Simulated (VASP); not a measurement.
# ScSb2N3 in VASP: a series of runs

The runs below take ScSb2N3 through single point, relaxation of cell and atoms, with PBE.

All numbers are computed with VASP 6.6.1; they aren't measurements. Logs are shortened: lines on timing, memory, paths and dates and some standing lists are left out, and cuts for length are marked.

**1. The cell of the first run**

The typed cell holds 6 atoms: a = 4.775 Å, b = 4.775 Å, c = 4.347 Å, α = 90.00°, β = 90.00°, γ = 90.00°.

The cell was generated, and may not be a known phase.

**2. Single point, PBE**

File INCAR:

```
ALGO = Normal
EDIFF = 1E-6
ENCUT = 520
GGA = PE
ISIF = 2
ISMEAR = 0
LASPH = T
LCHARG = F
LREAL = F
LWAVE = F
NBANDS = 27
NELM = 60
PREC = Accurate
SIGMA = 0.1
```

File KPOINTS:

```
k-points
0
Gamma
  4 4 4
```

File POSCAR:

```
ScSb2N3
1.0
    4.7746494693      0.0000000000      0.0000000000
    0.0000000000      4.7746494693      0.0000000000
    0.0000000000      0.0000000000      4.3465901329
Sc Sb N
1 2 3
Direct
    0.0000000000      0.0000000000      0.1603726772
    0.5000000000      0.0000000000      0.6604154532
    0.0000000000      0.5000000000      0.6604154532
    0.5000000000      0.0000000000      0.1604418009
    0.0000000000      0.5000000000      0.1604418009
    0.0000000000      0.0000000000      0.6603390645
```

Potentials or basis: VASP PAW PBE potentials, release 64 (Sc_sv, Sb, N).

Started as:

```console
$ cat potpaw_PBE.64/Sc_sv/POTCAR potpaw_PBE.64/Sb/POTCAR potpaw_PBE.64/N/POTCAR > POTCAR
$ mpirun -np 1 vasp_std > vasp.out
```

OUTCAR:

```text
EDIFF = 1E-6
   ENCUT = 520
   GGA = PE
   ISIF = 2
   ISMEAR = 0
   LASPH = T
   LREAL = F
   NELM = 60
   PREC = Accurate

 ion  position               nearest neighbor table
   1  0.000  0.000  0.160-   6 2.17   6 2.17   4 2.39   5 2.39   5 2.39   4 2.39   3 3.23   2 3.23
                             2 3.23   3 3.23   3 3.23   2 3.23   3 3.23   2 3.23
   2  0.500  0.000  0.660-   4 2.17   4 2.17   6 2.39   6 2.39   1 3.23   1 3.23   1 3.23   1 3.23
                             3 3.38   3 3.38   3 3.38   3 3.38
   3  0.000  0.500  0.660-   5 2.17   5 2.17   6 2.39   6 2.39   1 3.23   1 3.23   1 3.23   1 3.23
                             2 3.38   2 3.38   2 3.38   2 3.38
   4  0.500  0.000  0.160-   2 2.17   2 2.17   1 2.39   1 2.39
   5  0.000  0.500  0.160-   3 2.17   3 2.17   1 2.39   1 2.39
   6  0.000  0.000  0.660-   1 2.17   1 2.17   2 2.39   3 2.39   3 2.39   2 2.39

  LATTYP: Found a simple tetragonal cell.
 ALAT       =     4.7746494693
 C/A-ratio  =     0.9103474843

  Lattice vectors:

 A1 = (   4.7746494693,   0.0000000000,   0.0000000000)
 A2 = (   0.0000000000,   4.7746494693,   0.0000000000)
 A3 = (   0.0000000000,   0.0000000000,   4.3465901329)

Analysis of symmetry for initial positions (statically):
=====================================================================
 Subroutine PRICEL returns:
 Original cell was already a primitive cell.

 Routine SETGRP: Setting up the symmetry group for a
 simple tetragonal supercell.

 Subroutine GETGRP returns: Found  8 space group operations
 (whereof  8 operations were pure point group operations)
 out of a pool of 16 trial point group operations.

The static configuration has the point symmetry C_4v.

Analysis of symmetry for dynamics (positions and initial velocities):
=====================================================================
 Subroutine PRICEL returns:
 Original cell was already a primitive cell.

 Routine SETGRP: Setting up the symmetry group for a
 simple tetragonal supercell.

 Subroutine GETGRP returns: Found  8 space group operations
 (whereof  8 operations were pure point group operations)
 out of a pool of 16 trial point group operations.

The dynamic configuration has the point symmetry C_4v.

 Subroutine INISYM returns: Found  8 space group operations
 (whereof  8 operations are pure point group operations),
 and found     1 'primitive' translations

----------------------------------------------------------------------------------------

                                     Primitive cell

  volume of cell :      99.0904

  direct lattice vectors                    reciprocal lattice vectors
     4.774649469  0.000000000  0.000000000     0.209439459  0.000000000  0.000000000
     0.000000000  4.774649469  0.000000000     0.000000000  0.209439459  0.000000000
     0.000000000  0.000000000  4.346590133     0.000000000  0.000000000  0.230065401

  length of vectors
     4.774649469  4.774649469  4.346590133     0.209439459  0.209439459  0.230065401

  position of ions in fractional coordinates (direct lattice)
     0.000000000  0.000000000  0.160372677
     0.500000000  0.000000000  0.660415453
     0.000000000  0.500000000  0.660415453
     0.500000000  0.000000000  0.160441801
     0.000000000  0.500000000  0.160441801
     0.000000000  0.000000000  0.660339065

  ion indices of the primitive-cell ions
   primitive index   ion index
                 1           1
                 2           2
                 3           3
                 4           4
                 5           5
                 6           6

----------------------------------------------------------------------------------------

 KPOINTS: k-points

Automatic generation of k-mesh.
 Grid dimensions read from file:
 generate k-points for:    4    4    4

 Generating k-lattice:

  Cartesian coordinates                     Fractional coordinates (reciprocal lattice)
     0.052359865  0.000000000  0.000000000     0.250000000  0.000000000  0.000000000
     0.000000000  0.052359865  0.000000000     0.000000000  0.250000000  0.000000000
     0.000000000  0.000000000  0.057516350     0.000000000  0.000000000  0.250000000

  Length of vectors
     0.052359865  0.052359865  0.057516350

  Shift w.r.t. Gamma in fractional coordinates (k-lattice)
     0.000000000  0.000000000  0.000000000

 Subroutine IBZKPT returns following result:
 ===========================================

 Found     18 irreducible k-points:

 Following reciprocal coordinates:
            Coordinates               Weight
  0.000000  0.000000  0.000000      1.000000
  0.250000  0.000000  0.000000      4.000000
  0.500000  0.000000  0.000000      2.000000
  0.250000  0.250000  0.000000      4.000000
  0.500000  0.250000  0.000000      4.000000
  0.500000  0.500000  0.000000      1.000000
[... 10 lines left out ...]
  0.500000  0.250000  0.500000      4.000000
  0.500000  0.500000  0.500000      1.000000
   k-points           NKPTS =     18   k-points in BZ     NKDIM =     18   number of bands    NBANDS=     27
   number of dos      NEDOS =    301   number of ions     NIONS =      6
   total plane-waves  NPLWV =  41472
   dimension x,y,z NGX =    36 NGY =   36 NGZ =   32
   dimension x,y,z NGXF=    72 NGYF=   72 NGZF=   64
   ions per type =               1   2   3
   NGX,Y,Z   is equivalent  to a cutoff of  12.53, 12.53, 12.24 a.u.
   NGXF,Y,Z  is equivalent  to a cutoff of  25.07, 25.07, 24.48 a.u.
 SYSTEM =  unknown system
   PREC   = accura    normal or accurate (medium, high low for compatibility)
   ISTART =      0    job   : 0-new  1-cont  2-samecut
   ICHARG =      2    charge: 1-file 2-atom 10-const
   ISPIN  =      1    spin polarized calculation?
   LNONCOLLINEAR =      F non collinear calculations
   LSORBIT =      F    spin-orbit coupling
   LASPH  =      T    aspherical Exc in radial PAW
   ENCUT  =  520.0 eV  38.22 Ry    6.18 a.u.   8.88  8.88  8.08*2*pi/ulx,y,z
   NELM   =     60;   NELMIN=  2; NELMDL= -5     # of ELM steps
   EDIFF  = 0.1E-05   stopping-criterion for ELM
   LREAL  =      F    real-space projection
   EDIFFG = 0.1E-04   stopping-criterion for IOM
   NSW    =      0    number of steps for IOM
   IBRION =     -1    ionic relax: 0-MD 1-quasi-New 2-CG
   NFREE  =      0    steps in history (QN), initial steepest desc. (CG)
   ISIF   =      2    stress and relaxation
   ISYM   =      2    0-nonsym 1-usesym 2-fastsym
   POTIM  = 0.5000    time-step for ionic-motion
   TEBEG  =    0.0;   TEEND  =   0.0 temperature during run
   PSTRESS=    0.0 pullay stress
   NELECT =      36.0000    total number of electrons
   NUPDOWN=      -1.0000    fix difference up-down
   EMIN   =  10.00;   EMAX   =-10.00  energy-range for DOS
   EFERMI =   0.00;   METHOD = LEGACY
   ISMEAR =     0;   SIGMA  =   0.10  broadening in eV -4-tet -1-fermi 0-gaus
   EFERMI_NEDOS =   21; number of points for ismear=-14 and -15
   IALGO  =     38    algorithm
   IMIX   =      4    mixing-type and parameters
     AMIX     =   0.40;   BMIX     =  1.00
     AMIX_MAG =   1.60;   BMIX_MAG =  1.00
  volume/ion in A,a.u.               =      16.52       111.45
  Fermi-wavevector in a.u.,A,eV,Ry     =   1.168150  2.207483 18.566147  1.364573
  Thomas-Fermi vector in A             =   2.304640
   LORBIT       =      0    0 simple, 1 ext, 2 COOP (PROOUT), +10 PAW based schemes
   GGA     = PE    functional components
   LHFCALC =     F    Hartree Fock is set to
   AEXX    =    0.0000 exact exchange contribution
   IVDW    =     0    specifies the selected vdW correction
   LEPSILON=     F    determine dielectric tensor
   LRPA    =     F    only Hartree local field effects (RPA)
 non-spin polarized calculation
 Gauss-broadening in eV      SIGMA  =   0.10
  energy-cutoff  :      520.00
  volume of cell :       99.09
 maximum number of plane-waves:      2692
 NGX is ok and might be reduce to    36

 number of electron      36.0000000 magnetization

 Free energy of the ion-electron system (eV)
  ---------------------------------------------------
  ext. energy  EPLUGINS =         0.00000000
  ---------------------------------------------------
  free energy    TOTEN  =       -38.58350877 eV

  energy without entropy =      -38.56753426  energy(sigma->0) =      -38.57552151

 E-fermi :   5.9635     XC(G=0): -10.2850

 val. band max:        5.9543671411   @ k =   0.5000   0.5000   0.2500
 cond. band min:       5.9819746633   @ k =   0.2500   0.0000   0.5000
 fundamental gap:      0.0276075221
 Fermi energy:         5.9635271655

 k-point     1 :       0.0000    0.0000    0.0000
  band No.  band energies     occupation
      1     -43.1405      2.00000
      2     -21.8504      2.00000
      3     -21.7558      2.00000
      4     -21.7558      2.00000
      5      -9.8213      2.00000
      6      -7.6857      2.00000
[... 19 lines left out ...]
     26      11.0884      0.00000
     27      13.2193      0.00000

 k-point     2 :       0.2500    0.0000    0.0000
  band No.  band energies     occupation
      1     -43.1404      2.00000
      2     -21.8497      2.00000
      3     -21.7630      2.00000
      4     -21.7556      2.00000
      5      -9.6214      2.00000
      6      -7.7952      2.00000
[... 19 lines left out ...]
     26      11.6243      0.00000
     27      12.6418      0.00000

 k-point     3 :       0.5000    0.0000    0.0000
  band No.  band energies     occupation
      1     -43.1403      2.00000
      2     -21.8490      2.00000
      3     -21.7701      2.00000
      4     -21.7554      2.00000
      5      -9.3547      2.00000
      6      -8.0137      2.00000
[... 414 lines left out ...]
      1     -43.1393      2.00000
      2     -21.9010      2.00000
      3     -21.7664      2.00000
      4     -21.7590      2.00000
      5      -8.3530      2.00000
      6      -7.4570      2.00000
[... 19 lines left out ...]
     26      10.3528      0.00000
     27      10.5369      0.00000

 k-point    18 :       0.5000    0.5000    0.5000
  band No.  band energies     occupation
      1     -43.1392      2.00000
      2     -21.9004      2.00000
      3     -21.7661      2.00000
      4     -21.7661      2.00000
      5      -8.1937      2.00000
      6      -7.3361      2.00000
[... 19 lines left out ...]
     26      10.1956      0.00000
     27      10.1956      0.00000

------------------------ aborting loop because EDIFF is reached ----------------------------------------

  FORCE on cell =-STRESS in cart. coord.  units (eV):
  Direction    XX          YY          ZZ          XY          YZ          ZX
  --------------------------------------------------------------------------------------
  -------------------------------------------------------------------------------------
  Total       -0.1264211     -0.1264211      0.2352460      0.0000000      0.0000000      0.0000000
  in kB       -2.0440830     -2.0440830      3.8036559      0.0000000      0.0000000      0.0000000
  external PRESSURE =      -0.0948367 kB  Pullay stress =       0.0000000 kB

 VOLUME and BASIS-vectors are now :
 -----------------------------------------------------------------------------
  energy-cutoff  :      520.00
  volume of cell :       99.09
      direct lattice vectors                 reciprocal lattice vectors
     4.774649469  0.000000000  0.000000000     0.209439459  0.000000000  0.000000000
     0.000000000  4.774649469  0.000000000     0.000000000  0.209439459  0.000000000
     0.000000000  0.000000000  4.346590133     0.000000000  0.000000000  0.230065401

 POSITION                                       TOTAL-FORCE (eV/Angst)
 -----------------------------------------------------------------------------------
      0.00000      0.00000      0.69707         0.000000      0.000000      0.000888
      2.38732      0.00000      2.87056         0.000000      0.000000     -0.000380
      0.00000      2.38732      2.87056         0.000000     -0.000000     -0.000380
      2.38732      0.00000      0.69737         0.000000      0.000000     -0.001186
      0.00000      2.38732      0.69737        -0.000000     -0.000000     -0.001186
      0.00000      0.00000      2.87022         0.000000      0.000000      0.002246
 -----------------------------------------------------------------------------------
    total drift:                                0.000000      0.000000      0.000019

  FREE ENERGIE OF THE ION-ELECTRON SYSTEM (eV)
  ---------------------------------------------------
  free  energy   TOTEN  =       -38.5835087695 eV

  energy  without entropy=      -38.5675342567  energy(sigma->0) =      -38.57552151
```

Wall time 20 s (1 thread of Intel Xeon 6975P-C (Granite Rapids), shared host); peak memory 0.21 GiB.

Results:

| Item | Value |
| --- | --- |
| Free energy | -38.5835 eV |
| Pressure | 0.0 GPa |
| Band gap on the k mesh | zero (bands 18 and 19 overlap by 1.02 eV) |

Forces in eV/Å, atoms in the order of the input:
```
Sc   0.000  0.000  0.001
Sb   0.000  0.000  0.000
Sb   0.000  0.000  0.000
N    0.000  0.000 -0.001
N    0.000  0.000 -0.001
N    0.000  0.000  0.002
```

Stress tensor (GPa, compression positive):
```
-0.20  0.00  0.00
 0.00 -0.20  0.00
 0.00  0.00  0.38
```

Levels at points of the mesh, in eV from the Fermi level:
```csv
k point,band 16,band 17,band 18,band 19,band 20,band 21
"(0.00, 0.00, 0.00)",-1.57,-1.06,-1.06,1.70,1.70,2.14
"(0.50, 0.00, 0.00)",-1.82,-1.15,-0.27,1.71,1.76,1.97
"(0.50, 0.50, 0.00)",-0.56,-0.13,-0.06,-0.06,2.36,2.78
"(0.00, 0.00, 0.50)",-0.53,0.49,0.69,0.69,1.90,2.40
"(0.50, 0.00, 0.50)",-1.36,-0.59,-0.57,0.91,2.14,2.18
"(0.50, 0.50, 0.50)",-1.94,-0.01,0.66,1.70,1.70,3.00
```

Caveat: the k points lie up to 0.36 Å⁻¹ apart, too coarse for converged energies and pressures of a metal; spin-orbit coupling is left out, which moves the levels of the heavy elements.

(Part 1 of 2 ends here.)

The gap in the log of VASP goes by the Fermi energy; the results here count the filled bands.